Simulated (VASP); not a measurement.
# Sn (Fd-3m) in VASP: settings compared

Sn is run at these levels: HF, PBEsol, r2SCAN; tasks: single point.

Everything below comes from runs of VASP 6.6.1. Logs are shortened: lines on timing, memory, paths and dates and some standing lists are left out, and cuts for length are marked.

## Step 1: The cell of the first run

Symmetry: Fd-3m, No. 227, cubic system. The conventional cell has a = 6.540 Å, b = 6.540 Å, c = 6.540 Å, α = 90.00°, β = 90.00°, γ = 90.00°. Within 3.7 Å of Sn (site symmetry -43m) lie 4 Sn at 2.83 Å.

This isn't the form of Sn at room conditions, which is tetragonal (white tin).

## Step 2: Single point, HF

Input file POSCAR:

```
Sn
1.0
    0.0000000000      3.2701710831      3.2701710831
    3.2701710831      0.0000000000      3.2701710831
    3.2701710831      3.2701710831      0.0000000000
Sn
2
Direct
    0.0000000000      0.0000000000      0.0000000000
    0.2500000000      0.2500000000      0.2500000000
```

Input file INCAR.step1:

```
ALGO     = Normal         # electronic algorithm
EDIFF    = 1E-5           # SCF threshold, eV
ENCUT    = 520            # plane-wave cutoff, eV
GGA      = PE             # functional
ISIF     = 2              # what is computed and relaxed
ISMEAR   = 0              # smearing method
LASPH    = True           # aspherical terms in the spheres
LCHARG   = False          # write CHGCAR
LREAL    = False          # projectors in reciprocal space
LWAVE    = True           # write WAVECAR
NBANDS   = 21             # bands
NELM     = 60             # most SCF steps
PREC     = Accurate       # precision mode
SIGMA    = 0.1            # smearing width, eV
```

Input file INCAR.step2:

```
AEXX     = 1.0            # exact-exchange fraction
AGGAC    = 0.0          
ALDAC    = 0.0          
ALGO     = Normal         # electronic algorithm
EDIFF    = 1E-7           # SCF threshold, eV
ENCUT    = 520            # plane-wave cutoff, eV
GGA      = PE             # functional
ISIF     = 2              # what is computed and relaxed
ISMEAR   = 0              # smearing method
ISTART   = 1            
LASPH    = True           # aspherical terms in the spheres
LCHARG   = False          # write CHGCAR
LHFCALC  = True           # exact exchange
LREAL    = False          # projectors in reciprocal space
LWAVE    = False          # write WAVECAR
NBANDS   = 21             # bands
NELM     = 60             # most SCF steps
PREC     = Accurate       # precision mode
PRECFOCK = Normal       
SIGMA    = 0.1            # smearing width, eV
```

Input file KPOINTS:

```
k-points
0
Gamma
  4 4 4
```

Potentials or basis: VASP PAW PBE potentials, release 64 (Sn_d).

Run with:

```console
> cat potpaw_PBE.64/Sn_d/POTCAR > POTCAR
> cp INCAR.step1 INCAR
> mpirun -np 1 vasp_std > vasp.out
> cp INCAR.step2 INCAR
> mpirun -np 1 vasp_std > vasp.out
```

OUTCAR:

```text
AEXX = 1.0
   EDIFF = 1E-7
   ENCUT = 520
   GGA = PE
   ISIF = 2
   ISMEAR = 0
   ISTART = 1
   LASPH = True
   LHFCALC = True
   LREAL = False
   NELM = 60
   PREC = Accurate
   PRECFOCK = Normal

 ion  position               nearest neighbor table
   1  0.000  0.000  0.000-   2 2.83   2 2.83   2 2.83   2 2.83
   2  0.250  0.250  0.250-   1 2.83   1 2.83   1 2.83   1 2.83

  LATTYP: Found a face centered cubic cell.
 ALAT       =     6.5403421662

  Lattice vectors:

 A1 = (   0.0000000000,   3.2701710831,   3.2701710831)
 A2 = (   3.2701710831,   0.0000000000,   3.2701710831)
 A3 = (   3.2701710831,   3.2701710831,   0.0000000000)

Analysis of symmetry for initial positions (statically):
=====================================================================
 Subroutine PRICEL returns:
 Original cell was already a primitive cell.

 Routine SETGRP: Setting up the symmetry group for a
 face centered cubic supercell.

 Subroutine GETGRP returns: Found 48 space group operations
 (whereof 24 operations were pure point group operations)
 out of a pool of 48 trial point group operations.

The static configuration has the point symmetry T_d .
 The point group associated with its full space group is O_h .

Analysis of symmetry for dynamics (positions and initial velocities):
=====================================================================
 Subroutine PRICEL returns:
 Original cell was already a primitive cell.

 Routine SETGRP: Setting up the symmetry group for a
 face centered cubic supercell.

 Subroutine GETGRP returns: Found 48 space group operations
 (whereof 24 operations were pure point group operations)
 out of a pool of 48 trial point group operations.

The dynamic configuration has the point symmetry T_d .
 The point group associated with its full space group is O_h .

 Subroutine INISYM returns: Found 48 space group operations
 (whereof 24 operations are pure point group operations),
 and found     1 'primitive' translations

----------------------------------------------------------------------------------------

                                     Primitive cell

  volume of cell :      69.9425

  direct lattice vectors                    reciprocal lattice vectors
[... 70 lines left out ...]
   EDIFF  = 0.1E-06   stopping-criterion for ELM
   LREAL  =      F    real-space projection
   EDIFFG = 0.1E-05   stopping-criterion for IOM
   NSW    =      0    number of steps for IOM
   IBRION =     -1    ionic relax: 0-MD 1-quasi-New 2-CG
   NFREE  =      0    steps in history (QN), initial steepest desc. (CG)
   ISIF   =      2    stress and relaxation
   ISYM   =      3    0-nonsym 1-usesym 2-fastsym
   POTIM  = 0.5000    time-step for ionic-motion
   TEBEG  =    0.0;   TEEND  =   0.0 temperature during run
   PSTRESS=    0.0 pullay stress
   NELECT =      28.0000    total number of electrons
   NUPDOWN=      -1.0000    fix difference up-down
   EMIN   =  10.00;   EMAX   =-10.00  energy-range for DOS
   EFERMI =   0.00;   METHOD = LEGACY
   ISMEAR =     0;   SIGMA  =   0.10  broadening in eV -4-tet -1-fermi 0-gaus
   EFERMI_NEDOS =   21; number of points for ismear=-14 and -15
   IALGO  =     38    algorithm
   IMIX   =      1    mixing-type and parameters
     AMIX     =   0.40;   BMIX     =  1.00
     AMIX_MAG =   1.60;   BMIX_MAG =  1.00
  volume/ion in A,a.u.               =      34.97       236.00
  Fermi-wavevector in a.u.,A,eV,Ry     =   1.206555  2.280058 19.807013  1.455774
  Thomas-Fermi vector in A             =   2.342219
   LORBIT       =      0    0 simple, 1 ext, 2 COOP (PROOUT), +10 PAW based schemes
   GGA     = PE    functional components
   LHFCALC =     T    Hartree Fock is set to
   PRECFOCK=normal    Normal, Fast or Accurate (Low or Medium for compatibility)
   ENCUT4O =  -1.0   cutoff for four orbital integrals eV
   NKREDX  =     1    reduce k-point grid by
   NKREDY  =     1    reduce k-point grid by
   NKREDZ  =     1    reduce k-point grid by
   AEXX    =    1.0000 exact exchange contribution
   HFSCREEN=    0.0000 screening length (either q_TF or 0.3 A-1)
   HFSCREENC=   0.0000 screening length for correlation (either q_TF or 0.3 A-1)
   ENCUTFOCK=  -1.0 apply spherical cutoff to Coloumb kernel
   IVDW    =     0    specifies the selected vdW correction
   LEPSILON=     F    determine dielectric tensor
   LRPA    =     F    only Hartree local field effects (RPA)
 non-spin polarized calculation
 Gauss-broadening in eV      SIGMA  =   0.10
  energy-cutoff  :      520.00
  volume of cell :       69.94
 maximum number of plane-waves:      1893
 NGX is ok and might be reduce to    36
  NGX = 28; NGY = 28; NGZ = 28

 number of electron      27.9999986 magnetization

 Free energy of the ion-electron system (eV)
  ---------------------------------------------------
  ext. energy  EPLUGINS =         0.00000000
  ---------------------------------------------------
  free energy    TOTEN  =       -15.08961344 eV

  energy without entropy =      -15.08961344  energy(sigma->0) =      -15.08961344

 E-fermi :   4.5549     XC(G=0):   0.0000

 val. band max:        4.0559707565   @ k =   0.0000   0.0000   0.0000
 cond. band min:       9.2553616435   @ k =   0.0000   0.0000   0.0000
 fundamental gap:      5.1993908871
 Fermi energy:         4.5548760559

 k-point     1 :       0.0000    0.0000    0.0000
  band No.  band energies     occupation
      1     -25.7983      2.00000
      2     -25.7983      2.00000
      3     -25.7983      2.00000
      4     -25.7395      2.00000
      5     -25.7395      2.00000
      6     -25.4081      2.00000
[... 181 lines left out ...]
     20      20.0026      0.00000
     21      21.1679      0.00000

------------------------ aborting loop because EDIFF is reached ----------------------------------------

  FORCE on cell =-STRESS in cart. coord.  units (eV):
  Direction    XX          YY          ZZ          XY          YZ          ZX
  --------------------------------------------------------------------------------------
  -------------------------------------------------------------------------------------
  Total        0.6263252      0.6263252      0.6263252     -0.0000000      0.0000000     -0.0000000
  in kB       14.3472631     14.3472631     14.3472631     -0.0000000      0.0000000     -0.0000000
  external PRESSURE =      14.3472631 kB  Pullay stress =       0.0000000 kB

 VOLUME and BASIS-vectors are now :
 -----------------------------------------------------------------------------
  energy-cutoff  :      520.00
  volume of cell :       69.94
      direct lattice vectors                 reciprocal lattice vectors
     0.000000000  3.270171083  3.270171083    -0.152897199  0.152897199  0.152897199
     3.270171083  0.000000000  3.270171083     0.152897199 -0.152897199  0.152897199
     3.270171083  3.270171083  0.000000000     0.152897199  0.152897199 -0.152897199

 POSITION                                       TOTAL-FORCE (eV/Angst)
 -----------------------------------------------------------------------------------
      0.00000      0.00000      0.00000        -0.000000     -0.000000      0.000000
      1.63509      1.63509      1.63509         0.000000      0.000000      0.000000
 -----------------------------------------------------------------------------------
    total drift:                                0.000000     -0.000006      0.000005

  FREE ENERGIE OF THE ION-ELECTRON SYSTEM (eV)
  ---------------------------------------------------
  free  energy   TOTEN  =       -15.0896134447 eV

  energy  without entropy=      -15.0896134447  energy(sigma->0) =      -15.08961344
```

OUTCAR.step1:

```text
EDIFF = 1E-5
   ENCUT = 520
   GGA = PE
   ISIF = 2
   ISMEAR = 0
[... 397 lines left out ...]
 -----------------------------------------------------------------------------------
      0.00000      0.00000      0.00000        -0.000000     -0.000000     -0.000000
      1.63509      1.63509      1.63509         0.000000      0.000000      0.000000
 -----------------------------------------------------------------------------------
    total drift:                                0.000000      0.000000      0.000000

  FREE ENERGIE OF THE ION-ELECTRON SYSTEM (eV)
  ---------------------------------------------------
  free  energy   TOTEN  =        -7.4828606650 eV

  energy  without entropy=       -7.4789763439  energy(sigma->0) =       -7.48091850
```

OSZICAR.step1:

```text
N       E                     dE             d eps       ncg     rms          rms(c)
DAV:   1     0.214767859440E+03    0.21477E+03   -0.14400E+04   346   0.188E+03
DAV:   2     0.152950267357E+02   -0.19947E+03   -0.19639E+03   336   0.425E+02
DAV:   3    -0.678678436864E+01   -0.22082E+02   -0.21958E+02   386   0.136E+02
DAV:   4    -0.751140949103E+01   -0.72463E+00   -0.72431E+00   381   0.276E+01
DAV:   5    -0.754192540649E+01   -0.30516E-01   -0.30515E-01   495   0.514E+00    0.316E+00
DAV:   6    -0.749938734991E+01    0.42538E-01   -0.29318E-02   455   0.201E+00    0.185E+00
DAV:   7    -0.747996743607E+01    0.19420E-01   -0.47226E-02   379   0.214E+00    0.164E-01
DAV:   8    -0.748235019076E+01   -0.23828E-02   -0.58897E-03   376   0.797E-01    0.538E-02
DAV:   9    -0.748282610368E+01   -0.47591E-03   -0.50853E-04   376   0.140E-01    0.129E-02
DAV:  10    -0.748285519670E+01   -0.29093E-04   -0.42335E-05   312   0.547E-02    0.585E-03
DAV:  11    -0.748286066500E+01   -0.54683E-05   -0.10152E-05   309   0.264E-02
   1 F= -.74828607E+01 E0= -.74809185E+01  d E =-.388432E-02
```

Wall time 43 min (1 thread of AMD EPYC 7R43 (Zen 3), shared host); peak memory 0.18 GiB.

The run converged, but its numbers aren't listed here, since they failed a check.

Caveat: the k points lie up to 0.42 Å⁻¹ apart; the mesh shows a gap though the element is a metal; the PAW data sets were made with another functional, which shifts forces and pressure a little; spin-orbit coupling is left out, which moves the levels of the heavy elements.

## Step 3: Single point, PBEsol

Input file INCAR:

```
PREC = Accurate
ENCUT = 520
EDIFF = 1E-6
ISMEAR = 0
SIGMA = 0.1
LREAL = False
LASPH = True
NELM = 100
ALGO = Normal
ISIF = 2
LWAVE = False
LCHARG = False
GGA = PS
NBANDS = 21
```

Input file KPOINTS:

```
Automatic mesh
0
Gamma
  12 12 12
```

Input file POSCAR:

```
Sn
1.0
    0.0000000000      3.2701710824      3.2701710824
    3.2701710824      0.0000000000      3.2701710824
    3.2701710824      3.2701710824      0.0000000000
Sn
2
Direct
    0.0000000000      0.0000000000      0.0000000000
    0.2500000000      0.2500000000      0.2500000000
```

Potentials or basis: VASP PAW PBE potentials, release 64 (Sn_d).

Run with:

```console
> cat potpaw_PBE.64/Sn_d/POTCAR > POTCAR
> mpirun -np 1 vasp_std > vasp.out
```

Run time: 64 s. Hardware: 1 thread of Intel Xeon Platinum 8259CL at 2.50GHz (Skylake/Cascade Lake), shared host; peak memory 0.24 GiB.

Results (log left out):

| Item | Value |
| --- | --- |
| Free energy | -8.4657 eV |
| Pressure | -0.1 GPa |
| Band gap on the k mesh | zero (bands 14 and 15 overlap by 0.19 eV) |

Levels at points of the mesh, in eV from the Fermi level:
| k point | band 12 | band 13 | band 14 | band 15 | band 16 | band 17 |
| --- | --- | --- | --- | --- | --- | --- |
| (0.00, 0.00, 0.00) | -0.84 | 0.10 | 0.10 | 0.10 | 2.17 | 2.17 |
| (0.50, 0.00, 0.00) | -6.22 | -1.07 | -1.07 | -0.09 | 3.22 | 3.22 |
| (0.50, 0.50, 0.00) | -7.44 | -2.38 | -2.38 | 0.80 | 0.80 | 7.58 |

Caveat: the PAW data sets were made with another functional, which shifts forces and pressure a little; spin-orbit coupling is left out, which moves the levels of the heavy elements.

## Step 4: Single point, r2SCAN

POSCAR is that of step 3.

Input file INCAR.step1:

```
SYSTEM = Sn
  PREC = Accurate
  ENCUT = 520
  ISMEAR = 0
  SIGMA = 0.1
  LREAL = .False.
  LASPH = .True.
  NELM = 80
  NBANDS = 21
  GGA = PE
  ALGO = Normal
  EDIFF = 1E-4
  LWAVE = .True.
  LCHARG = .False.
```

Input file INCAR.step2:

```
SYSTEM = Sn
  PREC = Accurate
  ENCUT = 520
  EDIFF = 1E-6
  ISMEAR = 0
  SIGMA = 0.1
  LREAL = .False.
  LASPH = .True.
  NELM = 80
  ALGO = Normal
  ISIF = 2
  LWAVE = .False.
  LCHARG = .False.
  METAGGA = R2SCAN
  LMIXTAU = .True.
  NBANDS = 21
  ISTART = 1
```

Input file KPOINTS:

```
Automatic mesh
0
Gamma
  12 12 12
  0 0 0
```

Potentials or basis: VASP PAW PBE potentials, release 64 (Sn_d).

Run with:

```console
> cat potpaw_PBE.64/Sn_d/POTCAR > POTCAR
> cp INCAR.step1 INCAR
> mpirun -np 1 vasp_std > vasp.out
> cp INCAR.step2 INCAR
> mpirun -np 1 vasp_std > vasp.out
```

OUTCAR:

```text
SYSTEM = Sn
   PREC = Accurate
   ENCUT = 520
   EDIFF = 1E-6
   ISMEAR = 0
   LREAL = .False.
   LASPH = .True.
   NELM = 80
   ISIF = 2
   METAGGA = R2SCAN
   ISTART = 1

 ion  position               nearest neighbor table
   1  0.000  0.000  0.000-   2 2.83   2 2.83   2 2.83   2 2.83
   2  0.250  0.250  0.250-   1 2.83   1 2.83   1 2.83   1 2.83

  LATTYP: Found a face centered cubic cell.
 ALAT       =     6.5403421648

  Lattice vectors:

 A1 = (   0.0000000000,   3.2701710824,   3.2701710824)
 A2 = (   3.2701710824,   0.0000000000,   3.2701710824)
 A3 = (   3.2701710824,   3.2701710824,   0.0000000000)
[... 190 lines left out ...]
      5     -16.9621      2.00000
      6     -16.6576      2.00000
[... 565 lines left out ...]
     20      13.4958      0.00000
     21      13.7817      0.00000

 [... further k-points ...]
[... 5 lines left out ...]
  --------------------------------------------------------------------------------------
  -------------------------------------------------------------------------------------
  Total        0.2090603      0.2090603      0.2090603      0.0000000      0.0000000     -0.0000000
  in kB        4.7889544      4.7889544      4.7889544      0.0000000      0.0000000     -0.0000000
  external PRESSURE =       4.7889544 kB  Pullay stress =       0.0000000 kB

 VOLUME and BASIS-vectors are now :
 -----------------------------------------------------------------------------
  energy-cutoff  :      520.00
  volume of cell :       69.94
      direct lattice vectors                 reciprocal lattice vectors
     0.000000000  3.270171082  3.270171082    -0.152897199  0.152897199  0.152897199
     3.270171082  0.000000000  3.270171082     0.152897199 -0.152897199  0.152897199
     3.270171082  3.270171082  0.000000000     0.152897199  0.152897199 -0.152897199

 POSITION                                       TOTAL-FORCE (eV/Angst)
 -----------------------------------------------------------------------------------
      0.00000      0.00000      0.00000         0.000000     -0.000000     -0.000000
      1.63509      1.63509      1.63509         0.000000      0.000000      0.000000
 -----------------------------------------------------------------------------------
    total drift:                                0.000000      0.000000      0.000000

  FREE ENERGIE OF THE ION-ELECTRON SYSTEM (eV)
  ---------------------------------------------------
  free  energy   TOTEN  =       -49.4939592465 eV

  energy  without entropy=      -49.4936461250  energy(sigma->0) =      -49.49380269
```

OSZICAR.step1:

```text
N       E                     dE             d eps       ncg     rms          rms(c)
DAV:   1     0.229836525723E+03    0.22984E+03   -0.14550E+04  3064   0.190E+03
DAV:   2     0.175860417177E+02   -0.21225E+03   -0.20755E+03  3059   0.452E+02
DAV:   3    -0.687256217369E+01   -0.24459E+02   -0.24308E+02  3539   0.141E+02
DAV:   4    -0.769179975843E+01   -0.81924E+00   -0.81882E+00  3424   0.287E+01
DAV:   5    -0.772494498297E+01   -0.33145E-01   -0.33144E-01  4514   0.540E+00    0.311E+00
DAV:   6    -0.768587379692E+01    0.39071E-01   -0.26578E-02  4059   0.204E+00    0.183E+00
DAV:   7    -0.766747418139E+01    0.18400E-01   -0.42759E-02  3284   0.214E+00    0.159E-01
DAV:   8    -0.766925462657E+01   -0.17804E-02   -0.55544E-03  3449   0.821E-01    0.508E-02
DAV:   9    -0.766966532131E+01   -0.41069E-03   -0.51880E-04  2703   0.150E-01    0.117E-02
DAV:  10    -0.766968215310E+01   -0.16832E-04   -0.35804E-05  2714   0.518E-02
   1 F= -.76696822E+01 E0= -.76691058E+01  d E =-.115262E-02
```

Wall time 3.7 min (1 thread of Intel Xeon Platinum 8259CL at 2.50GHz (Skylake/Cascade Lake), shared host); peak memory 0.26 GiB.

Results:

```yaml
Free_energy: -49.4940 eV
Pressure: 0.5 GPa
Band_gap_on_the_k_mesh: zero (filled and empty bands touch)
```

Caveat: the PAW data sets were made with another functional, which shifts forces and pressure a little; spin-orbit coupling is left out, which moves the levels of the heavy elements.

The gap in the log of VASP goes by the Fermi energy; the results here count the filled bands.